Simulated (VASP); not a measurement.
A run of VASP 6.6.1 is set up as follows.

INCAR

```
SYSTEM = MgSe
  PREC = Accurate
  ENCUT = 600
  EDIFF = 1E-6
  ISMEAR = 0
  SIGMA = 0.02
  LREAL = .FALSE.
  LASPH = .TRUE.
  NELM = 120
  ALGO = Normal
  ISIF = 2
  LWAVE = .FALSE.
  LCHARG = .TRUE.
  GGA = CA
  LELF = .TRUE.
  LVHAR = .TRUE.
  NBANDS = 11
  GGA_COMPAT = .FALSE.
```

Contents of KPOINTS:

```
Automatic mesh
0
G
  8 8 8
  0 0 0
```

Contents of POSCAR:

```
MgSe
1.0
    0.0000000000      2.9357681758      2.9357681758
    2.9357681758      0.0000000000      2.9357681758
    2.9357681758      2.9357681758      0.0000000000
Mg Se
1 1
Direct
    0.0000000000      0.0000000000      0.0000000000
    0.2500000000      0.2500000000      0.2500000000
```

Potentials or basis: VASP PAW LDA potentials, release 64 (Mg, Se).

Command:

```sh
$ cat potpaw_LDA.64/Mg/POTCAR potpaw_LDA.64/Se/POTCAR > POTCAR
$ mpirun -np 1 vasp_std > vasp.out
```

Problem. Estimate the band gap on the k mesh.

Solution. 2.57 eV, direct.

Problem. Estimate the pressure.

Solution. -0.2 GPa.

Cost: the LDA single point behind this (2 atoms in its input) took 30 s on one MPI rank of Intel Xeon 8259CL. The host was shared, so the time is rough.
